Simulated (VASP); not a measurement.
Gd: electric field gradients with PBE

The system is Gd.

```xyz
1
Lattice="-2.0094 2.0094 2.0094 2.0094 -2.0094 2.0094 2.0094 2.0094 -2.0094" Properties=species:S:1:pos:R:3 pbc="T T T"
Gd    0.0000    0.0000    0.0000
```

This isn't the form of Gd at room conditions, which is hcp.

- Program: VASP 6.6.1
- Task: electric field gradients
- Functional: PBE
- Potentials or basis: VASP PAW PBE potentials, release 64 (Gd)
- Cutoff: 520 eV
- k mesh: 13 × 13 × 13
- Occupations: fermi-dirac, width 0.05 eV
- Spin: collinear spin, ferromagnetic start
- Starting moments: [7.0] μB
- Dipole correction: no
- Further INCAR settings: ALGO = Normal; EDIFF = 1e-08; NBANDS = 19

* Pressure: 0.7 GPa
* Net moment: 7.65 μB per cell
* Site moments: Gd +7.02 μB
* Largest electric field gradient by atom: under 0.05 V/Å² on every atom
* Valence electrons inside the program's atomic spheres: Gd 15.21

Levels at points of the mesh, in eV from the Fermi level:
Spin up:
```csv
k point,band 11,band 12,band 13,band 14,band 15,band 16
"(0.00, 0.00, 0.00)",-4.79,-4.76,1.30,1.30,1.30,3.59
```
Spin down:
```tsv
k point	band 2	band 3	band 4	band 5	band 6	band 7	band 8	band 9
(0.00, 0.00, 0.00)	-19.87	-19.87	-19.87	-4.21	0.37	0.37	0.37	0.69
```

Run time: 7.6 min on 1 thread of Oxide Virtual Turin-like Processor (shared host), peak memory 0.21 GiB.

Caveat: spin-orbit coupling is left out, which moves the levels of the heavy elements; semilocal functionals describe open f shells poorly, which spoils levels, moments and volumes. The state reached can hang on the start; a lower one may exist.
